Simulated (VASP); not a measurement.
# Ga16HN16 (a cell with a defect) in VASP: a series of runs

Ga16HN16 (a cell with a defect) is run at these levels: PBE; tasks: single point.

Program: VASP 6.6.1. These are calculated values, not measurements. Logs are shortened: lines on timing, memory, paths and dates and some standing lists are left out, and cuts for length are marked.

## 1. The cell of the first run

The cell holds a defect, 33 atoms: a = 6.437 Å, b = 6.437 Å, c = 10.487 Å, α = 90.00°, β = 90.00°, γ = 120.00°.

## 2. Single point, PBE, collinear spin

INCAR

```
ALGO = Normal
EDIFF = 1E-6
ENCUT = 520
GGA = PE
GGA_COMPAT = False
ISIF = 2
ISMEAR = 0
ISPIN = 2
LASPH = True
LCHARG = False
LORBIT = 11
LREAL = Auto
LWAVE = False
MAGMOM = 0 0 0 0 0.01 0 0 0 0 0 0 0 0 0 0 0 0 0.07 0.07 0 0.01 0.05 0.01 0 0 0 0.05 0.01 0 0.07 0.07 0 0.5
NBANDS = 170
NELM = 200
NUPDOWN = 1.0
PREC = Accurate
SIGMA = 0.01
```

KPOINTS

```
Automatic mesh
0
Gamma
  1 1 1
  0.25 0.25 0.25
```

POSCAR

```
Ga16HN16
1.0
    6.4372426901      0.0000000029      0.0000000000
   -3.2186213475      5.5748156985      0.0000000000
    0.0000000000      0.0000000000     10.4870679900
Ga N H
16 16 1
Direct
    0.3329707612      0.1663977791      0.2500366907
    0.1640744659      0.3346885695      0.4997536767
    0.3337287321      0.1661088416      0.7479688514
    0.1636909233      0.3324909173      0.9992609258
    0.3323787852      0.6665596596      0.2518545066
    0.1641642017      0.8347925358      0.4996670126
    0.3330565322      0.6658403164      0.7499592256
    0.1633041576      0.8355852018      0.9987574590
    0.8322509466      0.1665126572      0.2502782767
    0.6641071713      0.3347812501      0.4990098747
    0.8327702507      0.1661442154      0.7483042860
    0.6645673624      0.3343003523      0.9988462913
    0.8323665510      0.6657538706      0.2500523379
    0.6642990341      0.8348930709      0.4997682415
    0.8327586865      0.6650785263      0.7479597161
    0.6665997578      0.8353292764      0.9992310889
    0.3310466122      0.1678151847      0.4384615512
    0.1671961731      0.3366288361      0.1906187308
    0.3355360604      0.1695728273      0.9355342175
    0.1662785953      0.3331405703      0.6881340637
    0.3312323521      0.6678344419      0.4395929752
    0.1670066421      0.8319214825      0.1899736542
    0.3315927835      0.6675324380      0.9390100568
    0.1663288601      0.8327325429      0.6879700662
    0.8311328941      0.1678833603      0.4386586624
    0.6656500637      0.3332873644      0.1880806556
    0.8297771385      0.1693772821      0.9362019620
    0.6661969490      0.3327716042      0.6867602330
    0.8312350011      0.6679800168      0.4384859197
    0.6624431177      0.8318171866      0.1906175449
    0.8294272099      0.6634278894      0.9355145180
    0.6659447436      0.8327659405      0.6881572112
   -0.0013115166      0.0002787668      0.0784667436
```

Potentials or basis: VASP PAW PBE potentials, release 64 (Ga_d, N, H).

On the command line:

```
cat potpaw_PBE.64/Ga_d/POTCAR potpaw_PBE.64/N/POTCAR potpaw_PBE.64/H/POTCAR > POTCAR
mpirun -np 1 vasp_std > vasp.out
```

OUTCAR:

```text
EDIFF = 1E-6
   ENCUT = 520
   GGA = PE
   ISIF = 2
   ISMEAR = 0
   ISPIN = 2
   LASPH = True
   LORBIT = 11
   LREAL = Auto
   NELM = 200
   NUPDOWN = 1.0
   PREC = Accurate

 ion  position               nearest neighbor table
   1  0.333  0.166  0.250-  26 1.97  22 1.97  18 1.97  17 1.98
   2  0.164  0.335  0.500-  21 1.96  25 1.96  17 1.97  20 1.98
   3  0.334  0.166  0.748-  28 1.96  24 1.96  19 1.97  20 1.97
   4  0.164  0.332  0.999-  23 1.97  27 1.98  19 1.98  18 2.01
   5  0.332  0.667  0.252-  18 1.95  30 1.95  22 1.95  21 1.97
   6  0.164  0.835  0.500-  29 1.96  17 1.96  21 1.97  24 1.97
[... 24 lines left out ...]
  31  0.829  0.663  0.936-  12 1.95  15 1.97   8 1.98  16 1.98
  32  0.666  0.833  0.688-  11 1.96   7 1.97  15 1.97  14 1.98
  33  0.999  0.000  0.078-

  LATTYP: Found a hexagonal cell.
 ALAT       =     6.4372426901
 C/A-ratio  =     1.6291242221

  Lattice vectors:

 A1 = (   6.4372426901,   0.0000000029,   0.0000000000)
 A2 = (  -3.2186213475,   5.5748156985,   0.0000000000)
 A3 = (   0.0000000000,   0.0000000000,  10.4870679900)

Analysis of symmetry for initial positions (statically):
=====================================================================
 Subroutine PRICEL returns:
 Original cell was already a primitive cell.

 Routine SETGRP: Setting up the symmetry group for a
 hexagonal supercell.

 Subroutine GETGRP returns: Found  1 space group operations
 (whereof  1 operations were pure point group operations)
 out of a pool of 24 trial point group operations.

The static configuration has the point symmetry C_1 .

Analysis of symmetry for dynamics (positions and initial velocities):
=====================================================================
 Subroutine PRICEL returns:
 Original cell was already a primitive cell.

 Routine SETGRP: Setting up the symmetry group for a
 hexagonal supercell.

 Subroutine GETGRP returns: Found  1 space group operations
 (whereof  1 operations were pure point group operations)
 out of a pool of 24 trial point group operations.

The dynamic configuration has the point symmetry C_1 .

Analysis of structural, dynamic, and magnetic symmetry:
=====================================================================
 Subroutine PRICEL returns:
 Original cell was already a primitive cell.

 Routine SETGRP: Setting up the symmetry group for a
 hexagonal supercell.

 Subroutine GETGRP returns: Found  1 space group operations
 (whereof  1 operations were pure point group operations)
 out of a pool of 24 trial point group operations.

The overall configuration has the point symmetry C_1 .

 Subroutine INISYM returns: Found  1 space group operations
 (whereof  1 operations are pure point group operations),
 and found     1 'primitive' translations

----------------------------------------------------------------------------------------

                                     Primitive cell

  volume of cell :     376.3436

  direct lattice vectors                    reciprocal lattice vectors
     6.437242690  0.000000003  0.000000000     0.155346015  0.089689064  0.000000000
    -3.218621348  5.574815699  0.000000000    -0.000000000  0.179378127  0.000000000
     0.000000000  0.000000000 10.487067990     0.000000000  0.000000000  0.095355537

  length of vectors
     6.437242690  6.437242690 10.487067990     0.179378127  0.179378127  0.095355537

  position of ions in fractional coordinates (direct lattice)
     0.332970761  0.166397779  0.250036691
     0.164074466  0.334688570  0.499753677
     0.333728732  0.166108842  0.747968851
     0.163690923  0.332490917  0.999260926
     0.332378785  0.666559660  0.251854507
     0.164164202  0.834792536  0.499667013
[... 25 lines left out ...]
     0.665944744  0.832765941  0.688157211
     0.998688483  0.000278767  0.078466744

  ion indices of the primitive-cell ions
   primitive index   ion index
                 1           1
                 2           2
                 3           3
                 4           4
[... 56 lines left out ...]
 Following reciprocal coordinates:
            Coordinates               Weight
  0.250000  0.250000  0.250000      2.000000
 -0.250000  0.500000  0.250000      2.000000
  0.500000  0.250000  0.250000      2.000000
 -0.250000 -0.250000  0.250000      2.000000
  0.250000  0.500000  0.250000      2.000000
  0.500000 -0.250000  0.250000      2.000000
   k-points           NKPTS =      6   k-points in BZ     NKDIM =      6   number of bands    NBANDS=    170
   number of dos      NEDOS =    301   number of ions     NIONS =     33
   total plane-waves  NPLWV = 184320
   dimension x,y,z NGX =    48 NGY =   48 NGZ =   80
   dimension x,y,z NGXF=    96 NGYF=   96 NGZF=  160
   ions per type =              16  16   1
   NGX,Y,Z   is equivalent  to a cutoff of  12.40, 12.40, 12.68 a.u.
   NGXF,Y,Z  is equivalent  to a cutoff of  24.79, 24.79, 25.36 a.u.
 SYSTEM =  unknown system
   PREC   = accura    normal or accurate (medium, high low for compatibility)
   ISTART =      0    job   : 0-new  1-cont  2-samecut
   ICHARG =      2    charge: 1-file 2-atom 10-const
   ISPIN  =      2    spin polarized calculation?
   LNONCOLLINEAR =      F non collinear calculations
   LSORBIT =      F    spin-orbit coupling
   LASPH  =      T    aspherical Exc in radial PAW
   ENCUT  =  520.0 eV  38.22 Ry    6.18 a.u.  11.97 11.97 19.50*2*pi/ulx,y,z
   NELM   =    200;   NELMIN=  2; NELMDL= -5     # of ELM steps
   EDIFF  = 0.1E-05   stopping-criterion for ELM
   LREAL  =      T    real-space projection
   EDIFFG = 0.1E-04   stopping-criterion for IOM
   NSW    =      0    number of steps for IOM
[... 5 lines left out ...]
   TEBEG  =    0.0;   TEEND  =   0.0 temperature during run
   PSTRESS=    0.0 pullay stress
   NELECT =     289.0000    total number of electrons
   NUPDOWN=       1.0000    fix difference up-down
   EMIN   =  10.00;   EMAX   =-10.00  energy-range for DOS
   EFERMI =   0.00;   METHOD = LEGACY
   ISMEAR =     0;   SIGMA  =   0.01  broadening in eV -4-tet -1-fermi 0-gaus
   EFERMI_NEDOS =   21; number of points for ismear=-14 and -15
   IALGO  =     38    algorithm
   IMIX   =      4    mixing-type and parameters
     AMIX     =   0.40;   BMIX     =  1.00
     AMIX_MAG =   1.60;   BMIX_MAG =  1.00
  volume/ion in A,a.u.               =      11.40        76.96
  Fermi-wavevector in a.u.,A,eV,Ry     =   1.499153  2.832988 30.578545  2.247460
  Thomas-Fermi vector in A             =   2.610820
   LORBIT       =     11    0 simple, 1 ext, 2 COOP (PROOUT), +10 PAW based schemes
   GGA     = PE    functional components
   LHFCALC =     F    Hartree Fock is set to
   AEXX    =    0.0000 exact exchange contribution
   IVDW    =     0    specifies the selected vdW correction
   LEPSILON=     F    determine dielectric tensor
   LRPA    =     F    only Hartree local field effects (RPA)
 spin polarized calculation
 Gauss-broadening in eV      SIGMA  =   0.01
  energy-cutoff  :      520.00
  volume of cell :      376.34
 maximum number of plane-waves:     10144
   NGX = 23   NGY = 23   NGZ = 39

 number of electron     288.9999850 magnetization       0.9999993

 Free energy of the ion-electron system (eV)
  ---------------------------------------------------
  ext. energy  EPLUGINS =         0.00000000
  ---------------------------------------------------
  free energy    TOTEN  =      -198.99373376 eV

  energy without entropy =     -198.99373376  energy(sigma->0) =     -198.99373376

 E-fermi :   4.5184     XC(G=0): -11.5761

 val. band max:        5.4619910219   @ k =  -0.2500   0.5000   0.2500
 cond. band min:       6.8118283115   @ k =   0.5000  -0.2500   0.2500
 fundamental gap:      1.3498372896
 Fermi energy:         5.5197998730

 spin component 1

 k-point     1 :       0.2500    0.2500    0.2500
  band No.  band energies     occupation
      1     -10.3836      1.00000
      2     -10.1646      1.00000
      3     -10.0895      1.00000
      4     -10.0794      1.00000
      5      -9.9550      1.00000
      6      -9.9459      1.00000
[... 943 lines left out ...]
    155      10.8560      0.00000
    156      10.9618      0.00000
 Fermi energy:         4.5183960082

 spin component 2

 k-point     1 :       0.2500    0.2500    0.2500
  band No.  band energies     occupation
      1     -10.3495      1.00000
      2     -10.1305      1.00000
      3     -10.0630      1.00000
      4     -10.0569      1.00000
      5      -9.9285      1.00000
      6      -9.9212      1.00000
[... 943 lines left out ...]
    155      10.8750      0.00000
    156      10.9837      0.00000
 [bands above 156 left out]

------------------------ aborting loop because EDIFF is reached ----------------------------------------

  FORCE on cell =-STRESS in cart. coord.  units (eV):
  Direction    XX          YY          ZZ          XY          YZ          ZX
  --------------------------------------------------------------------------------------
  -------------------------------------------------------------------------------------
  Total       -1.6535361     -1.3881061      5.7652970      0.2082751      0.0325396      0.0077152
  in kB       -7.0394672     -5.9094732     24.5441381      0.8866731      0.1385282      0.0328453
  external PRESSURE =       3.8650659 kB  Pullay stress =       0.0000000 kB

 VOLUME and BASIS-vectors are now :
 -----------------------------------------------------------------------------
  energy-cutoff  :      520.00
  volume of cell :      376.34
      direct lattice vectors                 reciprocal lattice vectors
     6.437242690  0.000000003  0.000000000     0.155346015  0.089689064  0.000000000
    -3.218621348  5.574815699  0.000000000    -0.000000000  0.179378127  0.000000000
     0.000000000  0.000000000 10.487067990     0.000000000  0.000000000  0.095355537

 POSITION                                       TOTAL-FORCE (eV/Angst)
 -----------------------------------------------------------------------------------
      1.60784      0.92764      2.62215        -0.055424      0.050071      0.001723
     -0.02105      1.86583      5.24095         0.058485     -0.028242     -0.002172
      1.61365      0.92603      7.84400        -0.052660      0.043717     -0.005676
     -0.01644      1.85358     10.47932         0.052215     -0.027178      0.002185
     -0.00580      3.71595      2.64122        -0.044511      0.027294     -0.005520
     -1.63012      4.65381      5.24004         0.056766     -0.027640     -0.002237
[... 25 lines left out ...]
      1.60649      4.64252      7.21675        -0.001119     -0.004705     -0.002620
      6.42790      0.00155      0.82289        -0.004821      0.002946     -0.002418
 -----------------------------------------------------------------------------------
    total drift:                               -0.003250     -0.001236     -0.008072

  FREE ENERGIE OF THE ION-ELECTRON SYSTEM (eV)
  ---------------------------------------------------
  free  energy   TOTEN  =      -198.9937337615 eV

  energy  without entropy=     -198.9937337615  energy(sigma->0) =     -198.99373376

 total charge

# of ion       s       p       d       tot
------------------------------------------
    1        0.792   0.857  10.159  11.808
    2        0.792   0.862  10.162  11.816
    3        0.793   0.866  10.164  11.823
    4        0.784   0.844  10.160  11.788
    5        0.794   0.885  10.169  11.848
    6        0.792   0.863  10.162  11.817
[... 25 lines left out ...]
   32        1.235   2.482   0.000   3.717
   33        0.472   0.012   0.000   0.484
--------------------------------------------------
tot         32.902  53.446 162.595 248.943

 magnetization (x)

# of ion       s       p       d       tot
------------------------------------------
    1        0.000  -0.001  -0.000  -0.001
    2        0.000   0.000   0.000   0.001
    3        0.000   0.001   0.002   0.003
    4       -0.004  -0.006   0.013   0.004
    5        0.002   0.031   0.005   0.038
    6        0.000   0.000   0.000   0.001
[... 25 lines left out ...]
   32        0.000   0.001   0.000   0.001
   33        0.279   0.002   0.000   0.280
--------------------------------------------------
tot          0.293   0.335   0.054   0.682
```

Run time: 22 min. Hardware: 1 thread of Intel Xeon Platinum 8488C (Sapphire Rapids), shared host; peak memory 0.86 GiB.

Results:

* Free energy: -198.9937 eV
* Pressure: 0.4 GPa
* Largest force: 0.075 eV/Å
* Net moment: 1.00 μB per cell
* Site moments: Ga -0.00, +0.00, +0.04, +0.01 (each value once); N -0.00, +0.05, +0.00, +0.01 (each value once); H +0.28 μB
* Valence electrons inside the program's atomic spheres: Ga 11.81, 11.82, 11.79, 11.85, 11.83 (each value once); N 3.72, 3.71 (each value once); H 0.48

Forces on the atoms (eV/Å):
```
Ga  -0.055  0.050  0.002
Ga   0.058 -0.028 -0.002
Ga  -0.053  0.044 -0.006
Ga   0.052 -0.027  0.002
Ga  -0.045  0.027 -0.006
Ga   0.057 -0.028 -0.002
Ga  -0.044  0.033 -0.002
Ga   0.055 -0.026  0.006
Ga  -0.043  0.038 -0.013
Ga   0.056 -0.026  0.000
Ga  -0.050  0.034  0.004
Ga   0.042 -0.019  0.003
Ga  -0.063  0.036  0.002
Ga   0.058 -0.032 -0.001
Ga  -0.059  0.036 -0.007
Ga   0.049 -0.026  0.003
N   -0.005 -0.003  0.007
N    0.018 -0.022 -0.018
N   -0.005  0.007  0.022
N   -0.002 -0.008  0.000
N   -0.018  0.007  0.002
N    0.032 -0.024  0.048
N   -0.015  0.004 -0.001
N   -0.001 -0.009  0.016
N   -0.003 -0.001 -0.009
N    0.006 -0.011  0.000
N   -0.023  0.007 -0.055
N    0.002 -0.007  0.002
N   -0.005 -0.003  0.005
N    0.021 -0.017 -0.019
N   -0.011 -0.004  0.024
N   -0.001 -0.005 -0.003
H   -0.005  0.003 -0.002
```

Caveat: the k points lie up to 0.56 Å⁻¹ apart; the total moment is fixed, so each spin has its own Fermi level and the state may be an excited one.

(Part 1 of 2 ends here.)
